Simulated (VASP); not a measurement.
Write the native input for VASP 6.6.1 that does the following.

| Property | Result |
| --- | --- |
| Task | single point |
| Functional | PBE |
| Potentials or basis | VASP PAW PBE potentials, release 64 (Mg, Zr_sv, N) |
| Cutoff | 600 eV |
| k mesh | 6 × 6 × 2 |
| Occupations | gaussian, width 0.1 eV |
| Spin | no spin polarisation |
| Dipole correction | no |
| Further INCAR settings | ALGO = Normal; EDIFF = 1e-06; NBANDS = 23 |

The structure of Mg3ZrN2 lies in POSCAR:

```
Mg3ZrN2
1.0
    3.1811696509      0.0000000000      0.0000000000
   -1.5905848254      2.7549737314      0.0000000000
    0.0000000000      0.0000000000     10.5284689478
Mg Zr N
3 1 2
Direct
    0.3333333333      0.6666666667      0.7620583906
    0.3333333333      0.6666666667      0.2379416094
    0.0000000000      0.0000000000      0.5000000000
    0.0000000000      0.0000000000      0.0000000000
    0.6666666667      0.3333333333      0.8683704064
    0.6666666667      0.3333333333      0.1316295936
```

One way to write it, as run:

INCAR

```
SYSTEM = Mg3ZrN2
  PREC = Accurate
  ENCUT = 600
  EDIFF = 1E-6
  ISMEAR = 0
  SIGMA = 0.1
  LREAL = .FALSE.
  LASPH = .TRUE.
  NELM = 120
  ALGO = Normal
  ISIF = 2
  LWAVE = .FALSE.
  LCHARG = .FALSE.
  GGA = PE
  NBANDS = 23
  GGA_COMPAT = .FALSE.
```

KPOINTS

```
regular mesh
0
G
  6 6 2
  0 0 0
```

Potentials or basis: VASP PAW PBE potentials, release 64 (Mg, Zr_sv, N).

Command:

```console
$ cat potpaw_PBE.64/Mg/POTCAR potpaw_PBE.64/Zr_sv/POTCAR potpaw_PBE.64/N/POTCAR > POTCAR
$ mpirun -np 1 vasp_std > vasp.out
```

Results of the run:

- Pressure: -0.1 GPa
- Largest force: 0.005 eV/Å
- Band gap on the k mesh: zero (bands 14 and 15 overlap by 0.79 eV)

Caveat: the k points lie up to 0.38 Å⁻¹ apart, too coarse for converged energies and pressures of a metal.

Run time: 55 s on 1 thread of Intel(R) Xeon(R) Processor (Emerald Rapids), on a shared host, peak memory 0.26 GiB.
